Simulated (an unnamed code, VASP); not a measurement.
Two plane-wave programs on C

```
CELL_PARAMETERS angstrom
2.45589 0.00000 0.00000
-1.22795 2.12686 0.00000
0.00000 0.00000 46.23252
ATOMIC_POSITIONS crystal
C 0.00000 0.00000 0.38572
C 0.66667 0.33333 0.38572
C 0.00000 0.00000 0.46184
C 0.33333 0.66667 0.46184
C 0.00000 0.00000 0.53816
C 0.66667 0.33333 0.53816
C 0.00000 0.00000 0.61428
C 0.33333 0.66667 0.61428
```

Alike in both runs: functional r2SCAN; k mesh 18 × 18 × 1; occupations gaussian, width 0.1 eV; no spin polarisation.

The unnamed code relaxed the structure, and its values are those at the end. VASP's run is a single point on that final structure, the one shown.

|  | VASP | unnamed code |
| --- | --- | --- |
| version | VASP 6.6.1 | unnamed code |
| potentials or method | VASP PAW PBE potentials, release 64 (C) | scalar-relativistic, plane waves, PAW |
| plane-wave cutoff (eV) | 580 | 500 |
| valence electrons in the cell | 32 | 32 |

|  | VASP | unnamed code | unnamed code less VASP |
| --- | --- | --- | --- |
| gap on the k mesh at the Fermi level (eV) | 0.01 | 0.01 | 0.000 |
| least direct gap on the mesh (eV) | 0.01 | 0.01 | 0.000 |

VASP's potentials were made for PBE, not for r2SCAN. The unnamed code's warnings: xc potential rough in thin density.

Time and hardware:

|  | unnamed code | VASP |
| --- | --- | --- |
| wall time | 7.2 min | not given |
| run on | 1 thread | 1 core |
| processor | AMD EPYC 7R43 (Zen 3) | virtual AMD Turin |
| launch command | `dft run input.yaml --threads 1 --pin off --max-ram 2560MiB --backend cpu --events-out ev --progress --plain --runs-dir out` | `mpirun -np 1 vasp_std > vasp.out` |

Each time is that of a single run on a host shared with other jobs, which can slow it. The unnamed code's time covers its whole relaxation, of 7 steps. The unnamed code was a development build. These times show the scale of the cost.
